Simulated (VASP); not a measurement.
# Al16SiH4 in VASP: further runs

Runs on Al16SiH4. Level: LDA. Tasks: single point.

Program: VASP 6.6.1. These are calculated values, not measurements. Logs are shortened: lines on timing, memory, paths and dates and some standing lists are left out, and cuts for length are marked.

### Step 1. The cell of the first run

The cell holds a slab with vacuum, 21 atoms: a = 5.728 Å, b = 5.728 Å, c = 19.015 Å, α = 90.00°, β = 90.00°, γ = 60.00°.

### Step 2. Single point, LDA

File INCAR:

```
SYSTEM = Al16SiH4
ALGO = Normal
EDIFF = 1E-6
ENCUT = 400
GGA_COMPAT = .FALSE.
ISIF = 2
ISMEAR = -1
LASPH = .TRUE.
LCHARG = .FALSE.
LREAL = .FALSE.
LWAVE = .FALSE.
NBANDS = 44
NELM = 120
NELMDL = -8
PREC = Accurate
SIGMA = 0.1
```

File KPOINTS:

```
k-points
0
G
  3 3 1
  0 0 0
```

File POSCAR:

```
Al16SiH4
1.0
    5.7275650000      0.0000000000      0.0000000000
    2.8637820000      4.9602170000      0.0000000000
    0.0000000000      0.0000000000     19.0148060000
Al Si H
16 1 4
Direct
    0.0000000000      0.0000000000      0.0525905970
    0.4999999127      0.0000000000      0.0525905970
    0.0000000504      0.4999998992      0.0525905970
    0.5000001377      0.4999998992      0.0525905970
    0.1648159534      0.1696127407      0.1737325640
    0.6647404061      0.1699260335      0.1739085321
    0.1645090212      0.6696459046      0.1736882301
    0.6645785056      0.6700382262      0.1735393987
   -0.1690928126      0.3375267655      0.2947294335
    0.3302914464      0.3383456812      0.2943179646
   -0.1688163674      0.8372032917      0.2941893280
    0.3309816278      0.8376189993      0.2941365271
   -0.0036808194      0.0048195472      0.4161419265
    0.4954995728      0.0067309555      0.4151110456
   -0.0042923223      0.5049555292      0.4163356702
    0.4966211985      0.5045652237      0.4159452902
    0.6677404816      0.7062241430      0.5964538897
    0.4718332662      0.9153141889      0.5460471698
    0.6259358522      0.4685030917      0.5964679839
    0.9488345457      0.6206057114      0.5728348740
    0.6195388556      0.8261215185      0.6684985374
```

Potentials or basis: VASP PAW LDA potentials, release 64 (Al, Si, H).

Started as:

```bash
$ cat potpaw_LDA.64/Al/POTCAR potpaw_LDA.64/Si/POTCAR potpaw_LDA.64/H/POTCAR > POTCAR
$ mpirun -np 1 vasp_std > vasp.out
```

OUTCAR:

```text
SYSTEM = Al16SiH4
   EDIFF = 1E-6
   ENCUT = 400
   ISIF = 2
   ISMEAR = -1
   LASPH = .TRUE.
   LREAL = .FALSE.
   NELM = 120
   NELMDL = -8
   PREC = Accurate

 ion  position               nearest neighbor table
   1  0.000  0.000  0.053-   7 2.83   5 2.84   6 2.84   2 2.86   4 2.86   3 2.86   3 2.86   2 2.86
                             4 2.86
   2  0.500  0.000  0.053-   8 2.82   5 2.84   6 2.84   1 2.86   3 2.86   4 2.86   4 2.86   1 2.86
                             3 2.86
   3  0.000  0.500  0.053-   5 2.83   7 2.84   8 2.84   4 2.86   2 2.86   1 2.86   1 2.86   4 2.86
                             2 2.86
   4  0.500  0.500  0.053-   6 2.83   8 2.84   7 2.84   3 2.86   1 2.86   2 2.86   2 2.86   3 2.86
                             1 2.86
   5  0.165  0.170  0.174-  12 2.82   3 2.83  10 2.83   9 2.83   1 2.84   2 2.84   8 2.86   7 2.86
                             6 2.86   6 2.86   7 2.86   8 2.87
   6  0.665  0.170  0.174-  11 2.82  10 2.83   4 2.83   9 2.83   2 2.84   1 2.84   5 2.86   8 2.86
                             7 2.86   7 2.86   8 2.86   5 2.86
   7  0.165  0.670  0.174-  10 2.82  11 2.83   1 2.83  12 2.83   3 2.84   4 2.84   8 2.86   5 2.86
                             6 2.86   6 2.86   5 2.86   8 2.87
   8  0.665  0.670  0.174-   2 2.82  12 2.83  11 2.83   9 2.83   4 2.84   3 2.84   5 2.86   7 2.86
                             6 2.86   6 2.86   7 2.87   5 2.87
   9  0.831  0.338  0.295-   6 2.83   8 2.83   5 2.83  13 2.84  16 2.84  15 2.84  10 2.86  11 2.86
                            12 2.86  12 2.86  11 2.86  10 2.86
  10  0.330  0.338  0.294-   7 2.82  14 2.83   6 2.83   5 2.83  16 2.84  15 2.85  11 2.86  12 2.86
                             9 2.86   9 2.86  12 2.87  11 2.87
  11  0.831  0.837  0.294-   6 2.82   7 2.83   8 2.83  14 2.84  13 2.85  15 2.85  10 2.86   9 2.86
                            12 2.86  12 2.86   9 2.86  10 2.87
  12  0.331  0.838  0.294-   5 2.82   8 2.83   7 2.83  14 2.83  16 2.84  13 2.85  10 2.86  11 2.86
                             9 2.86  11 2.86   9 2.86  10 2.87
  13  0.996  0.005  0.416-   9 2.84  11 2.85  12 2.85  16 2.86  15 2.86  14 2.86  14 2.86  15 2.86
                            16 2.87
  14  0.495  0.007  0.415-  10 2.83  12 2.83  11 2.84  16 2.85  15 2.86  13 2.86  13 2.86  15 2.87
                            16 2.87
  15  0.996  0.505  0.416-   9 2.84  11 2.85  10 2.85  14 2.86  16 2.86  13 2.86  13 2.86  16 2.87
                            14 2.87
  16  0.497  0.505  0.416-   9 2.84  10 2.84  12 2.84  14 2.85  15 2.86  13 2.86  13 2.87  15 2.87
                            14 2.87
  17  0.668  0.706  0.596-  21 1.49  19 1.50  20 1.50  18 1.51
  18  0.472  0.915  0.546-  17 1.51
  19  0.626  0.469  0.596-  17 1.50
  20  0.949  0.621  0.573-  17 1.50
  21  0.620  0.826  0.668-  17 1.49

  LATTYP: Found a hexagonal cell.
 ALAT       =     5.7275649303
 C/A-ratio  =     3.3198761134

  Lattice vectors:

 A1 = (  -2.8637820000,  -4.9602170000,   0.0000000000)
 A2 = (   5.7275650000,   0.0000000000,   0.0000000000)
 A3 = (   0.0000000000,   0.0000000000,  19.0148060000)

Analysis of symmetry for initial positions (statically):
=====================================================================
 Subroutine PRICEL returns:
 Original cell was already a primitive cell.

 Routine SETGRP: Setting up the symmetry group for a
 hexagonal supercell.

 Subroutine GETGRP returns: Found  1 space group operations
 (whereof  1 operations were pure point group operations)
 out of a pool of 24 trial point group operations.

The static configuration has the point symmetry C_1 .

Analysis of symmetry for dynamics (positions and initial velocities):
=====================================================================
 Subroutine PRICEL returns:
 Original cell was already a primitive cell.

 Routine SETGRP: Setting up the symmetry group for a
 hexagonal supercell.

 Subroutine GETGRP returns: Found  1 space group operations
 (whereof  1 operations were pure point group operations)
 out of a pool of 24 trial point group operations.

The dynamic configuration has the point symmetry C_1 .

 Subroutine INISYM returns: Found  1 space group operations
 (whereof  1 operations are pure point group operations),
 and found     1 'primitive' translations

----------------------------------------------------------------------------------------

                                     Primitive cell

  volume of cell :     540.2100

  direct lattice vectors                    reciprocal lattice vectors
     5.727565000  0.000000000  0.000000000     0.174594265 -0.100802024  0.000000000
     2.863782000  4.960217000  0.000000000     0.000000000  0.201604083  0.000000000
     0.000000000  0.000000000 19.014806000     0.000000000  0.000000000  0.052590597

  length of vectors
     5.727565000  5.727564930 19.014806000     0.201604081  0.201604083  0.052590597

  position of ions in fractional coordinates (direct lattice)
     0.000000000  0.000000000  0.052590597
     0.499999913  0.000000000  0.052590597
     0.000000050  0.499999899  0.052590597
     0.500000138  0.499999899  0.052590597
     0.164815953  0.169612741  0.173732564
     0.664740406  0.169926033  0.173908532
[... 13 lines left out ...]
     0.948834546  0.620605711  0.572834874
     0.619538856  0.826121519  0.668498537

  ion indices of the primitive-cell ions
   primitive index   ion index
                 1           1
                 2           2
                 3           3
                 4           4
                 5           5
                 6           6
[... 13 lines left out ...]
                20          20
                21          21

----------------------------------------------------------------------------------------

 KPOINTS: k-points

Automatic generation of k-mesh.
 Grid dimensions read from file:
 generate k-points for:    3    3    1

 Generating k-lattice:

  Cartesian coordinates                     Fractional coordinates (reciprocal lattice)
     0.058198088 -0.033600675  0.000000000     0.333333333  0.000000000  0.000000000
     0.000000000  0.067201361  0.000000000     0.000000000  0.333333333  0.000000000
     0.000000000  0.000000000  0.052590597     0.000000000  0.000000000  1.000000000

  Length of vectors
     0.067201360  0.067201361  0.052590597

  Shift w.r.t. Gamma in fractional coordinates (k-lattice)
     0.000000000  0.000000000  0.000000000

 Subroutine IBZKPT returns following result:
 ===========================================

 Found      5 irreducible k-points:

 Following reciprocal coordinates:
            Coordinates               Weight
  0.000000  0.000000  0.000000      1.000000
  0.333333  0.000000  0.000000      2.000000
  0.333333  0.333333  0.000000      2.000000
  0.000000  0.333333  0.000000      2.000000
 -0.333333  0.333333  0.000000      2.000000
   k-points           NKPTS =      5   k-points in BZ     NKDIM =      5   number of bands    NBANDS=     44
   number of dos      NEDOS =    301   number of ions     NIONS =     21
   total plane-waves  NPLWV = 201600
   dimension x,y,z NGX =    40 NGY =   40 NGZ =  126
   dimension x,y,z NGXF=    80 NGYF=   80 NGZF=  252
   ions per type =              16   1   4
   NGX,Y,Z   is equivalent  to a cutoff of  11.61, 11.61, 11.02 a.u.
   NGXF,Y,Z  is equivalent  to a cutoff of  23.22, 23.22, 22.03 a.u.
 SYSTEM =  Al16SiH4
   PREC   = accura    normal or accurate (medium, high low for compatibility)
   ISTART =      0    job   : 0-new  1-cont  2-samecut
   ICHARG =      2    charge: 1-file 2-atom 10-const
   ISPIN  =      1    spin polarized calculation?
   LNONCOLLINEAR =      F non collinear calculations
   LSORBIT =      F    spin-orbit coupling
   LASPH  =      T    aspherical Exc in radial PAW
   ENCUT  =  400.0 eV  29.40 Ry    5.42 a.u.   9.34  9.34 31.01*2*pi/ulx,y,z
   NELM   =    120;   NELMIN=  2; NELMDL= -8     # of ELM steps
   EDIFF  = 0.1E-05   stopping-criterion for ELM
   LREAL  =      F    real-space projection
   EDIFFG = 0.1E-04   stopping-criterion for IOM
   NSW    =      0    number of steps for IOM
   IBRION =     -1    ionic relax: 0-MD 1-quasi-New 2-CG
   NFREE  =      0    steps in history (QN), initial steepest desc. (CG)
   ISIF   =      2    stress and relaxation
   ISYM   =      2    0-nonsym 1-usesym 2-fastsym
   POTIM  = 0.5000    time-step for ionic-motion
   TEBEG  =    0.0;   TEEND  =   0.0 temperature during run
   PSTRESS=    0.0 pullay stress
   NELECT =      56.0000    total number of electrons
   NUPDOWN=      -1.0000    fix difference up-down
   EMIN   =  10.00;   EMAX   =-10.00  energy-range for DOS
   EFERMI =   0.00;   METHOD = LEGACY
   ISMEAR =    -1;   SIGMA  =   0.10  broadening in eV -4-tet -1-fermi 0-gaus
   EFERMI_NEDOS =   21; number of points for ismear=-14 and -15
   IALGO  =     38    algorithm
   IMIX   =      4    mixing-type and parameters
     AMIX     =   0.40;   BMIX     =  1.00
     AMIX_MAG =   1.60;   BMIX_MAG =  1.00
  volume/ion in A,a.u.               =      25.72       173.60
  Fermi-wavevector in a.u.,A,eV,Ry     =   0.769042  1.453278  8.046831  0.591425
  Thomas-Fermi vector in A             =   1.869945
   LORBIT       =      0    0 simple, 1 ext, 2 COOP (PROOUT), +10 PAW based schemes
   GGA     = CA    functional components
   LHFCALC =     F    Hartree Fock is set to
   AEXX    =    0.0000 exact exchange contribution
   IVDW    =     0    specifies the selected vdW correction
   LEPSILON=     F    determine dielectric tensor
   LRPA    =     F    only Hartree local field effects (RPA)
 non-spin polarized calculation
  energy-cutoff  :      400.00
  volume of cell :      540.21
 maximum number of plane-waves:      9879
 NGX is ok and might be reduce to    40

 number of electron      56.0000002 magnetization

 Free energy of the ion-electron system (eV)
  ---------------------------------------------------
  ext. energy  EPLUGINS =         0.00000000
  ---------------------------------------------------
  free energy    TOTEN  =       -83.29735202 eV

  energy without entropy =      -82.98639498  energy(sigma->0) =      -83.14187350

 E-fermi :   2.4171     XC(G=0):  -6.8692

 val. band max:        2.2663038475   @ k =   0.0000   0.0000   0.0000
 cond. band min:       2.4210881003   @ k =   0.0000   0.0000   0.0000
 fundamental gap:      0.1547842527
 Fermi energy:         2.4171319194

 k-point     1 :       0.0000    0.0000    0.0000
  band No.  band energies     occupation
      1      -8.5384      2.00000
      2      -7.5586      2.00000
      3      -7.3255      2.00000
      4      -5.7808      2.00000
      5      -3.5744      2.00000
      6      -2.7266      2.00000
[... 32 lines left out ...]
     39       4.6683      0.00000
     40       4.6939      0.00000

 k-point     2 :       0.3333    0.0000    0.0000
  band No.  band energies     occupation
      1      -7.8766      2.00000
      2      -7.3934      2.00000
      3      -6.7757      2.00000
      4      -5.8991      2.00000
      5      -5.1410      2.00000
      6      -4.8349      2.00000
[... 32 lines left out ...]
     39       4.5144      0.00000
     40       4.9491      0.00000

 k-point     3 :       0.3333    0.3333    0.0000
  band No.  band energies     occupation
      1      -7.8768      2.00000
      2      -7.3929      2.00000
      3      -6.7746      2.00000
      4      -5.8987      2.00000
      5      -5.1391      2.00000
      6      -4.8334      2.00000
[... 32 lines left out ...]
     39       4.5116      0.00000
     40       4.9797      0.00000

 k-point     4 :       0.0000    0.3333    0.0000
  band No.  band energies     occupation
      1      -7.8766      2.00000
      2      -7.3933      2.00000
      3      -6.7754      2.00000
      4      -5.8989      2.00000
      5      -5.1404      2.00000
      6      -4.8342      2.00000
[... 32 lines left out ...]
     39       4.4996      0.00000
     40       4.9710      0.00000

 k-point     5 :      -0.3333    0.3333    0.0000
  band No.  band energies     occupation
      1      -7.3631      2.00000
      2      -6.5561      2.00000
      3      -6.5529      2.00000
      4      -6.5474      2.00000
      5      -5.4895      2.00000
      6      -5.4791      2.00000
[... 32 lines left out ...]
     39       5.0720      0.00000
     40       5.1096      0.00000
 [bands above 40 left out]

------------------------ aborting loop because EDIFF is reached ----------------------------------------

  FORCE on cell =-STRESS in cart. coord.  units (eV):
  Direction    XX          YY          ZZ          XY          YZ          ZX
  --------------------------------------------------------------------------------------
  -------------------------------------------------------------------------------------
  Total       -9.7878287     -9.5679046      0.1251533      0.0404295     -0.0762422      0.0287162
  in kB      -29.0291513    -28.3768914      0.3711849      0.1199074     -0.2261224      0.0851676
  external PRESSURE =     -19.0116193 kB  Pullay stress =       0.0000000 kB

 VOLUME and BASIS-vectors are now :
 -----------------------------------------------------------------------------
  energy-cutoff  :      400.00
  volume of cell :      540.21
      direct lattice vectors                 reciprocal lattice vectors
     5.727565000  0.000000000  0.000000000     0.174594265 -0.100802024  0.000000000
     2.863782000  4.960217000  0.000000000     0.000000000  0.201604083  0.000000000
     0.000000000  0.000000000 19.014806000     0.000000000  0.000000000  0.052590597

 POSITION                                       TOTAL-FORCE (eV/Angst)
 -----------------------------------------------------------------------------------
      0.00000      0.00000      1.00000        -0.000428      0.007109     -0.008012
      2.86378      0.00000      1.00000        -0.001342      0.011863     -0.033883
      1.43189      2.48011      1.00000         0.001863      0.006903     -0.016079
      4.29567      2.48011      1.00000        -0.002625      0.006587     -0.011744
      1.42973      0.84132      3.30349         0.000651     -0.002164      0.002820
      4.29398      0.84287      3.30684         0.000544     -0.002754      0.002212
[... 13 lines left out ...]
      7.21179      3.07834     10.89234        -0.004241      0.004496     -0.010103
      5.91428      4.09774     12.71137         0.017727     -0.014397      0.033515
 -----------------------------------------------------------------------------------
    total drift:                                0.000239     -0.000232      0.000212

  FREE ENERGIE OF THE ION-ELECTRON SYSTEM (eV)
  ---------------------------------------------------
  free  energy   TOTEN  =       -83.2973520221 eV

  energy  without entropy=      -82.9863949770  energy(sigma->0) =      -83.14187350
```

Run time: 5.1 min. Hardware: 1 thread of Intel Xeon 8481C, shared host; peak memory 0.38 GiB.

Results:

- Free energy: -83.2974 eV
- Largest force: 0.041 eV/Å
- Band gap on the k mesh: zero (bands 28 and 29 overlap by 0.37 eV)

Forces on the atoms (eV/Å):
```
Al   0.000  0.007 -0.008
Al  -0.001  0.012 -0.034
Al   0.002  0.007 -0.016
Al  -0.003  0.007 -0.012
Al   0.001 -0.002  0.003
Al   0.001 -0.003  0.002
Al   0.001 -0.003  0.002
Al   0.000 -0.002  0.002
Al   0.000 -0.005  0.006
Al   0.000 -0.007  0.007
Al  -0.002 -0.003  0.005
Al   0.002 -0.004  0.007
Al   0.000 -0.006  0.007
Al  -0.001 -0.009  0.023
Al   0.001 -0.008  0.008
Al  -0.001 -0.008  0.011
Si  -0.017  0.018 -0.032
H    0.006  0.015  0.020
H   -0.002  0.005 -0.025
H   -0.004  0.004 -0.010
H    0.018 -0.014  0.034
```

Caveat: the k points lie up to 0.42 Å⁻¹ apart; there is no dipole correction, which matters where the two faces differ.

(Continued in part 2 of 2.)

The gap in the log of VASP goes by the Fermi energy; the results here count the filled bands.